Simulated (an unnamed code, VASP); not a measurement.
One calculation of Ca2P, two programs

```
CELL_PARAMETERS angstrom
7.13178 0.00000 0.00000
-3.56589 6.17630 0.00000
0.00000 0.00000 4.03789
ATOMIC_POSITIONS crystal
Ca 0.50000 0.50000 0.00000
Ca 0.00000 0.50000 0.00000
Ca 0.50000 0.00000 0.00000
Ca 0.00000 0.00000 0.50000
P 0.33333 0.66667 0.50000
P 0.66667 0.33333 0.50000
```

Alike in both runs: functional PBE; k mesh 6 × 6 × 10; occupations gaussian, width 0.02 eV; no spin polarisation.

The unnamed code relaxed the structure, and its values are those at the end. VASP's run is a single point on that final structure, the one shown.

|  | VASP | unnamed code |
| --- | --- | --- |
| version | VASP 6.6.1 | unnamed code |
| potentials or method | VASP PAW PBE potentials, release 64 (Ca_sv, P), cutoff 520 eV | scalar-relativistic, plane waves, PAW |
| valence electrons in the cell | 50 | 50 |

|  | VASP | unnamed code | unnamed code less VASP |
| --- | --- | --- | --- |
| gap on the k mesh at the Fermi level (eV) | 0.42 | 0.42 | +0.001 |
| least direct gap on the mesh (eV) | 0.42 | 0.42 | +0.001 |
| pressure (GPa) | 0.1 | 0.0 | -0.10 |

The functional is the same, so the differences come from potentials, cutoffs and numerics.

Time and hardware:

- unnamed code: 32 s of wall time on 1 thread of an Arm Neoverse V1, started by `dft run input.yaml --threads 1 --pin off --max-ram 2560MiB --backend cpu --events-out ev --progress --plain --runs-dir out`.

Each time is that of a single run on a host shared with other jobs, which can slow it. The unnamed code's time covers its whole relaxation, of 2 steps. The unnamed code was a development build.
